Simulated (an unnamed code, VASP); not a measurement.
# GaAs: VASP beside the unnamed code

Contents of INCAR:

```
PREC = Accurate
ENCUT = 500
EDIFF = 1E-6
ISMEAR = 0
SIGMA = 0.01
LREAL = False
LASPH = True
NELM = 120
ALGO = Normal
ISIF = 2
LWAVE = False
LCHARG = True
GGA = PS
LELF = True
LVHAR = True
NBANDS = 16
GGA_COMPAT = False
```

The input KPOINTS:

```
Automatic mesh
0
Gamma
  10 10 10
```

File POSCAR:

```
GaAs
1.0
    0.0000000000      2.8167036907      2.8719610842
    2.8167036907      0.0000000000      2.8719610842
    2.8167036907      2.8167036907      0.0000000000
Ga As
1 1
Direct
    0.0000000000      0.0000000000      0.0000000000
    0.2500000000      0.2500000000      0.2500000000
```

Input for the unnamed code:

```yaml
crystal:
  lattice:
    - [0.0, 2.8167036907, 2.8719610842]
    - [2.8167036907, 0.0, 2.8719610842]
    - [2.8167036907, 2.8167036907, 0.0]
  atoms:
    - { symbol: Ga, position: [0.0, 0.0, 0.0] }
    - { symbol: As, position: [0.25, 0.25, 0.25] }
basis:
  ecutwfc: 600.0
kpoints:
  mp_grid: { grid: [10, 10, 10] }
  band_path:
    path:
      - [0.0, 0.0, 0.0]
      - [0.0, 0.0, 0.0]
      - [0.0, 0.0, 0.0]
      - [0.0, 0.0, 0.0]
      - [0.0, 0.0, 0.0]
      - [0.0, 0.0, 0.0]
      - [0.0, 0.0, 0.0]
      - [0.0, 0.0, 0.0]
      - [0.0, 0.0, 0.0]
      - [0.0, 0.0, 0.0]
      - [0.0, 0.0, 0.0]
      - [0.0, 0.0, 0.0]
      - [0.0, 0.0, 0.0]
      - [0.0, 0.0, 0.0]
      - [0.0, 0.0, 0.0]
      - [0.0, 0.0, 0.0]
      - [0.0, 0.0, 0.0]
      - [0.0, 0.0, 0.0]
      - [0.0, 0.0, 0.0]
      - [0.0, 0.0, 0.0]
      - [0.0, 0.0, 0.0]
      - [0.0, 0.0, 0.0]
      - [0.0, 0.0, 0.0]
      - [0.0, 0.0, 0.0]
      - [0.0, 0.0, 0.0]
      - [0.0, 0.0, 0.0]
      - [0.3, 0.3, 0.0]
      - [0.3166666667, 0.3166666667, 0.0]
      - [0.3333333333, 0.3333333333, 0.0]
      - [0.35, 0.35, 0.0]
      - [0.3666666667, 0.3666666667, 0.0]
      - [0.3833333333, 0.3833333333, 0.0]
      - [0.4, 0.4, 0.0]
      - [0.4166666667, 0.4166666667, 0.0]
      - [0.4333333333, 0.4333333333, 0.0]
      - [0.45, 0.45, 0.0]
      - [0.4666666667, 0.4666666667, 0.0]
      - [0.4833333333, 0.4833333333, 0.0]
      - [0.5, 0.5, 0.0]
      - [0.0, 0.3, 0.3]
      - [0.0, 0.3166666667, 0.3166666667]
      - [0.0, 0.3333333333, 0.3333333333]
      - [0.0, 0.35, 0.35]
      - [0.0, 0.3666666667, 0.3666666667]
      - [0.0, 0.3833333333, 0.3833333333]
      - [0.0, 0.4, 0.4]
      - [0.0, 0.4166666667, 0.4166666667]
      - [0.0, 0.4333333333, 0.4333333333]
      - [0.0, 0.45, 0.45]
      - [0.0, 0.4666666667, 0.4666666667]
      - [0.0, 0.4833333333, 0.4833333333]
      - [0.0, 0.5, 0.5]
      - [0.5, 0.5, 0.5]
      - [0.5, 0.5, 0.5]
      - [0.5, 0.5, 0.5]
      - [0.5, 0.5, 0.5]
      - [0.5, 0.5, 0.5]
      - [0.5, 0.5, 0.5]
      - [0.5, 0.5, 0.5]
      - [0.5, 0.5, 0.5]
      - [0.5, 0.5, 0.5]
      - [0.5, 0.5, 0.5]
      - [0.5, 0.5, 0.5]
      - [0.5, 0.5, 0.5]
      - [0.5, 0.5, 0.5]
      - [0.0, 0.0, 0.5]
      - [0.0, 0.0, 0.5]
      - [0.0, 0.0, 0.5]
      - [0.0, 0.0, 0.5]
      - [0.0, 0.0, 0.5]
      - [0.0, 0.0, 0.5]
      - [0.0, 0.0, 0.5]
      - [0.0, 0.0, 0.5]
      - [0.0, 0.0, 0.5]
      - [0.0, 0.0, 0.5]
      - [0.0, 0.0, 0.5]
      - [0.0, 0.0, 0.5]
      - [0.0, 0.0, 0.5]
    npoints: 1
hamiltonian:
  xc: pbesol
scf:
  occupations: { method: fixed }
  n_extra_bands: 5
output:
  eigenvalues: true
```

Alike in both runs: task single point; functional PBEsol; k mesh 10 × 10 × 10; no spin polarisation.

```csv
,VASP,unnamed code
version,VASP 6.6.1,unnamed code
potentials or method,"VASP PAW PBE potentials, release 64 (Ga_d, As)","scalar-relativistic, plane waves, PAW"
plane-wave cutoff (eV),500,600
occupations,"gaussian, width 0.01 eV",fixed
valence electrons in the cell,18,28
```

The unnamed code gave:

```
gap on the k mesh at the Fermi level (eV) : 0.34
least direct gap on the mesh (eV)         : 0.34
```

Q: Estimate VASP's values.

A: gap on the k mesh at the Fermi level (eV): 0.35; least direct gap on the mesh (eV): 0.35.

VASP's potentials were made for PBE, not for PBEsol. VASP's potentials hold 18 valence electrons a cell and the unnamed code's 28, so a difference there can come from the potentials and not from the codes.

Run times:

- unnamed code: 1.6 s of wall time on 4 threads of an AMD EPYC 9R45 (Zen 5), started by `dft run input.yaml --threads 4 --pin off --max-ram 8192MiB --backend cpu --events-out ev --progress --plain --runs-dir out`.

Each time is that of a single run on a host shared with other jobs, which can slow it. A time includes anything else that the run computed. The unnamed code was a development build. These times show the scale of the cost.
